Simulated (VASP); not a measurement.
# As in VASP: single point with PBE+D4

Aim: the single point of As with PBE+D4.

All numbers are computed with VASP 6.6.1; they aren't measurements. Logs are shortened: lines on timing, memory, paths and dates and some standing lists are left out, and cuts for length are marked.

## 1. The cell of the first run

The cell holds a sheet with vacuum, 2 atoms: a = 3.566 Å, b = 3.566 Å, c = 26.600 Å, α = 90.00°, β = 90.00°, γ = 120.00°.

## 2. Single point, PBE+D4

Contents of INCAR:

```
SYSTEM = As
  PREC = Accurate
  ENCUT = 400
  EDIFF = 1E-6
  ISMEAR = 0
  SIGMA = 0.03
  LREAL = .False.
  LASPH = .True.
  NELM = 120
  ALGO = Normal
  ISIF = 2
  LWAVE = .False.
  LCHARG = .False.
  LDIPOL = .True.
  IDIPOL = 3
  DIPOL = 0.5 0.5 0.289
  GGA = PE
  IVDW = 13
  NBANDS = 12
  GGA_COMPAT = .False.
  NELMDL = -8
```

Contents of KPOINTS:

```
Automatic mesh
0
Gamma
  12 12 1
  0 0 0
```

Contents of POSCAR:

```
As
1.0
    3.5655719387      0.0000000000      0.0000000000
   -1.7827859694      3.0878758780      0.0000000000
    0.0000000000      0.0000000000     26.6000000028
As
2
Direct
    0.3333333333      0.6666666667      0.2631778898
    0.6666666667      0.3333333333      0.3157694786
```

Potentials or basis: VASP PAW PBE potentials, release 64 (As).

On the command line:

```console
$ cat potpaw_PBE.64/As/POTCAR > POTCAR
$ mpirun -np 1 vasp_std > vasp.out
```

OUTCAR:

```text
SYSTEM = As
   PREC = Accurate
   ENCUT = 400
   EDIFF = 1E-6
   ISMEAR = 0
   LREAL = .False.
   LASPH = .True.
   NELM = 120
   ISIF = 2
   GGA = PE
   IVDW = 13
   NELMDL = -8

 ion  position               nearest neighbor table
   1  0.333  0.667  0.263-   2 2.49   2 2.49   2 2.49
   2  0.667  0.333  0.316-   1 2.49   1 2.49   1 2.49

  LATTYP: Found a hexagonal cell.
 ALAT       =     3.5655719387
 C/A-ratio  =     7.4602337185

  Lattice vectors:

 A1 = (   3.5655719387,   0.0000000000,   0.0000000000)
 A2 = (  -1.7827859694,   3.0878758780,   0.0000000000)
 A3 = (   0.0000000000,   0.0000000000,  26.6000000028)

Analysis of symmetry for initial positions (statically):
=====================================================================
 Subroutine PRICEL returns:
 Original cell was already a primitive cell.

 Routine SETGRP: Setting up the symmetry group for a
 hexagonal supercell.

 Subroutine GETGRP returns: Found 12 space group operations
 (whereof  6 operations were pure point group operations)
 out of a pool of 24 trial point group operations.

The static configuration has the point symmetry C_3v.
 The point group associated with its full space group is D_3d.

Analysis of symmetry for dynamics (positions and initial velocities):
=====================================================================
 Subroutine PRICEL returns:
 Original cell was already a primitive cell.

 Routine SETGRP: Setting up the symmetry group for a
 hexagonal supercell.

 Subroutine GETGRP returns: Found 12 space group operations
 (whereof  6 operations were pure point group operations)
 out of a pool of 24 trial point group operations.

The dynamic configuration has the point symmetry C_3v.
 The point group associated with its full space group is D_3d.

 Subroutine INISYM returns: Found 12 space group operations
 (whereof  6 operations are pure point group operations),
 and found     1 'primitive' translations

----------------------------------------------------------------------------------------

                                     Primitive cell

  volume of cell :     292.8672

  direct lattice vectors                    reciprocal lattice vectors
     3.565571939  0.000000000  0.000000000     0.280459914  0.161923607  0.000000000
    -1.782785969  3.087875878  0.000000000     0.000000000  0.323847214  0.000000000
     0.000000000  0.000000000 26.600000003     0.000000000  0.000000000  0.037593985

[... 93 lines left out ...]
   EFERMI_NEDOS =   21; number of points for ismear=-14 and -15
   IALGO  =     38    algorithm
   IMIX   =      4    mixing-type and parameters
     AMIX     =   0.40;   BMIX     =  1.00
     AMIX_MAG =   1.60;   BMIX_MAG =  1.00
  volume/ion in A,a.u.               =     146.43       988.18
  Fermi-wavevector in a.u.,A,eV,Ry     =   0.531110  1.003653  3.837904  0.282078
  Thomas-Fermi vector in A             =   1.553983
   LORBIT       =      0    0 simple, 1 ext, 2 COOP (PROOUT), +10 PAW based schemes
   GGA     = PE    functional components
   LHFCALC =     F    Hartree Fock is set to
   AEXX    =    0.0000 exact exchange contribution
   IVDW    =    13    specifies the selected vdW correction
   LEPSILON=     F    determine dielectric tensor
   LRPA    =     F    only Hartree local field effects (RPA)
 non-spin polarized calculation
 Gauss-broadening in eV      SIGMA  =   0.03
  energy-cutoff  :      400.00
  volume of cell :      292.87
 maximum number of plane-waves:      5360
 NGX is ok and might be reduce to    24

 dipolmoment           0.000000      0.000000     -0.000005 electrons x Angstroem

 number of electron      10.0000000 magnetization

 dipolmoment           0.000000      0.000000      0.000000 electrons x Angstroem

 Free energy of the ion-electron system (eV)
  ---------------------------------------------------
  ext. energy  EPLUGINS =         0.00000000
  ---------------------------------------------------
  free energy    TOTEN  =        -9.32667753 eV

  energy without entropy =       -9.32667753  energy(sigma->0) =       -9.32667753

 E-fermi :  -3.6459     XC(G=0):  -1.9882

 val. band max:       -3.8253426964   @ k =   0.0000   0.0000   0.0000
 cond. band min:      -2.2893419887   @ k =   0.3333   0.0000   0.0000
 fundamental gap:      1.5360007076
 Fermi energy:        -3.6459445168

 k-point     1 :       0.0000    0.0000    0.0000
  band No.  band energies     occupation
      1     -17.5439      2.00000
      2     -11.1310      2.00000
      3      -4.5466      2.00000
      4      -3.8253      2.00000
      5      -3.8253      2.00000
      6      -1.7754      0.00000
      7      -0.3065      0.00000
      8      -0.3065      0.00000
      9       0.9177      0.00000
     10       1.1758      0.00000
     11       1.6066      0.00000
     12       1.9090      0.00000
[... 256 lines left out ...]
 k-point    19 :       0.3333    0.3333    0.0000
  band No.  band energies     occupation
      1     -13.8788      2.00000
      2     -13.8788      2.00000
      3      -8.3721      2.00000
      4      -5.9331      2.00000
      5      -5.9331      2.00000
      6      -1.9637      0.00000
      7       0.7017      0.00000
      8       0.7017      0.00000
      9       4.2006      0.00000
     10       5.1542      0.00000
     11       5.1542      0.00000
     12       5.9274      0.00000

------------------------ aborting loop because EDIFF is reached ----------------------------------------

 vacuum level on the upper side and lower side of the slab       (xc-potential included)        -0.008        -0.008

  DFT-D4 for vdW energy calculation

  Edisp (eV):   -0.49514

  FORCE on cell =-STRESS in cart. coord.  units (eV):
  Direction    XX          YY          ZZ          XY          YZ          ZX
  --------------------------------------------------------------------------------------
  -------------------------------------------------------------------------------------
  Total       0.07385     0.07385     0.11634    -0.00000     0.00000     0.00000
  in kB       0.40400     0.40400     0.63645    -0.00000     0.00000     0.00000
  external pressure =        0.48 kB  Pullay stress =        0.00 kB

 VOLUME and BASIS-vectors are now :
 -----------------------------------------------------------------------------
  energy-cutoff  :      400.00
  volume of cell :      292.87
      direct lattice vectors                 reciprocal lattice vectors
     3.565571939  0.000000000  0.000000000     0.280459914  0.161923607  0.000000000
    -1.782785969  3.087875878  0.000000000     0.000000000  0.323847214  0.000000000
     0.000000000  0.000000000 26.600000003     0.000000000  0.000000000  0.037593985

 POSITION                                       TOTAL-FORCE (eV/Angst)
 -----------------------------------------------------------------------------------
     -0.00000      2.05858      7.00053        -0.000000      0.000000     -0.081067
      1.78279      1.02929      8.39947         0.000000     -0.000000      0.081067
 -----------------------------------------------------------------------------------
    total drift:                                0.000000     -0.000000      0.000003

  FREE ENERGIE OF THE ION-ELECTRON SYSTEM (eV)
  ---------------------------------------------------
  free  energy   TOTEN  =        -9.8218217871 eV

  energy  without entropy=       -9.8218217871  energy(sigma->0) =       -9.82182179

 vacuum level on the upper side and lower side of the slab         1.433         1.433
```

Run time: 78 s. Hardware: 1 thread of Intel Xeon (Emerald Rapids), shared host; peak memory 0.3 GiB.

What came out:

```
Free energy                : -9.8218 eV
Largest force              : 0.081 eV/Å
Band gap on the k mesh     : 1.54 eV (least direct gap 2.05 eV)
Dispersion energy per atom : -0.248 eV
```

Forces in eV/Å, atoms in the order of the input:
```
As   0.000  0.000 -0.081
As   0.000  0.000  0.081
```
